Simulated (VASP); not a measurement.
Input of a VASP 6.6.1 run:

INCAR

```
PREC     = Accurate       # precision mode
ENCUT    = 400            # plane-wave cutoff, eV
EDIFF    = 1E-6           # SCF threshold, eV
ISMEAR   = 0              # smearing method
SIGMA    = 0.03           # smearing width, eV
LREAL    = False          # projectors in reciprocal space
LASPH    = True           # aspherical terms in the spheres
NELM     = 120            # most SCF steps
ALGO     = Normal         # electronic algorithm
ISIF     = 2              # what is computed and relaxed
LWAVE    = False          # write WAVECAR
LCHARG   = False          # write CHGCAR
LDIPOL   = True         
IDIPOL   = 3            
DIPOL    = 0.5 0.5 0.500
NBANDS   = 126            # bands
GGA_COMPAT= False        
NELMDL   = -8
```

KPOINTS

```
regular mesh
0
Gamma
  3 3 1
```

Contents of POSCAR:

```
GaAs
1.0
    6.5043044609      0.0000000000      0.0000000000
    0.0000000000      6.8417785653      0.0000000000
    0.0000000000      0.0000000000     23.8752567728
Ga As
12 12
Direct
   -0.0313370615      0.6150754138      0.3132236754
    0.4686629385      0.3849245862      0.3132236754
    0.0083739382      0.1737492187      0.3722098778
    0.5083739382      0.8262507813      0.3722098778
    0.0041321807      0.6678948496      0.4598488539
    0.5041321807      0.3321051504      0.4598488539
    0.0041318937      0.1678927950      0.5401540883
    0.5041318937      0.8321072050      0.5401540883
    0.0083667743      0.6737333715      0.6277938004
    0.5083667743      0.3262666285      0.6277938004
   -0.0313479267      0.1150554928      0.6867766037
    0.4686520733      0.8849445072      0.6867766037
    0.6254468942      0.6832019573      0.2846363365
    0.1254468942      0.3167980427      0.2846363365
    0.6330690227      0.1619693293      0.3765789735
    0.1330690227      0.8380306707      0.3765789735
    0.6293274566      0.6663109415      0.4576018572
    0.1293274566      0.3336890585      0.4576018572
    0.6293265684      0.1663130589      0.5423949251
    0.1293265684      0.8336869411      0.5423949251
    0.6330664897      0.6619797197      0.6234165042
    0.1330664897      0.3380202803      0.6234165042
    0.6254437697      0.1832224916      0.7153645041
    0.1254437697      0.8167775084      0.7153645041
```

Potentials or basis: VASP PAW LDA potentials, release 64 (Ga_d, As).

Run with:

```console
$ cat potpaw_LDA.64/Ga_d/POTCAR potpaw_LDA.64/As/POTCAR > POTCAR
$ mpirun -np 1 vasp_std > vasp.out
```

What does it give for the largest force?

0.071 eV/Å.

Predict the band gap on the k mesh.

1.16 eV (least direct gap 1.23 eV).

Forces in eV/Å, atoms in the order of the input:
```
Ga  -0.005 -0.010 -0.016
Ga  -0.005  0.010 -0.016
Ga   0.000  0.013  0.055
Ga   0.000 -0.013  0.055
Ga  -0.004  0.013 -0.024
Ga  -0.004 -0.013 -0.024
Ga  -0.004  0.013  0.023
Ga  -0.004 -0.013  0.023
Ga   0.000  0.013 -0.057
Ga   0.000 -0.013 -0.057
Ga  -0.004 -0.009  0.016
Ga  -0.004  0.009  0.016
As  -0.022 -0.017 -0.032
As  -0.022  0.017 -0.032
As  -0.006  0.013 -0.017
As  -0.006 -0.013 -0.017
As   0.037  0.022 -0.054
As   0.037 -0.022 -0.054
As   0.037  0.022  0.056
As   0.037 -0.022  0.056
As  -0.007  0.013  0.019
As  -0.007 -0.013  0.019
As  -0.022 -0.018  0.032
As  -0.022  0.018  0.032
```

The LDA single point behind this (24 atoms in its input) took 22 min (wall time) on one MPI rank of Intel Xeon 8259CL. The host was shared with other jobs, which can slow a run.
